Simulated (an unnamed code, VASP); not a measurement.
## Hf: VASP beside the unnamed code

Contents of INCAR:

```
SYSTEM = Hf
PREC = Accurate ; ENCUT = 520
EDIFF = 1E-7 ; ISMEAR = -1
SIGMA = 0.1 ; LREAL = .FALSE.
LASPH = .TRUE. ; NELM = 100
ALGO = Normal ; ISIF = 2
LWAVE = .FALSE. ; LCHARG = .FALSE.
GGA = CA ; NBANDS = 17
```

Contents of KPOINTS:

```
Automatic mesh
0
G
  19 19 11
  0 0 0
```

File POSCAR:

```
Hf
1.0
    3.2384521117      0.0000000000      0.0000000000
   -1.6192260558      2.8045817977      0.0000000000
    0.0000000000      0.0000000000      5.1380220868
Hf
2
Direct
    0.3333333333      0.6666666667      0.2500000000
    0.6666666667      0.3333333333      0.7500000000
```

Input for the unnamed code:

```yaml
crystal:
  lattice:
    - [3.2384521107, 0.0, 0.0]
    - [-1.6192260553, 2.8045817968, 0.0]
    - [0.0, 0.0, 5.1380220873]
  atoms:
    - { symbol: Hf, position: [0.3333333333, 0.6666666667, 0.25] }
    - { symbol: Hf, position: [0.6666666667, 0.3333333333, 0.75] }
hamiltonian:
  xc: lda
  pseudopotentials:
    kind: paw
    paw:
      Hf: "pseudopotentials/Hf.paw"
basis:
  ecutwfc: 420
  fft_grid_basis: typed
kpoints:
  mp_grid: { grid: [19, 19, 11], shift: [0, 0, 0] }
magnetization:
  spin_polarized: false
scf:
  occupations: { method: fermi_dirac, width: 0.1 }
output:
  stress: true
```

Alike in both runs: task single point; functional LDA; k mesh 19 × 19 × 11; occupations fermi-dirac, width 0.1 eV; no spin polarisation.

```csv
,VASP,unnamed code
version,VASP 6.6.1,unnamed code
potentials or method,"VASP PAW LDA potentials, release 64 (Hf_pv)","plane waves (420 eV) with PAW, scalar-relativistic"
plane-wave cutoff (eV),520,420
valence electrons in the cell,20,52
```

The unnamed code gave:

```
pressure (GPa)                                                : -11.2
traceless stress, the component that is largest in VASP (GPa) : -0.34
```

Q: Which values does VASP return?

A: Pressure (GPa): -11.2; traceless stress, the component that is largest in VASP (GPa): -0.36.

The unnamed code warns that its potentials were made for another functional, while VASP's fit it. LDA's correlation is that of Perdew and Zunger in VASP and of Perdew and Wang (1992) in the unnamed code. VASP's potentials hold 20 valence electrons a cell and the unnamed code's 52, so a difference there can come from the potentials and not from the codes.

Neither program's run includes spin-orbit coupling.
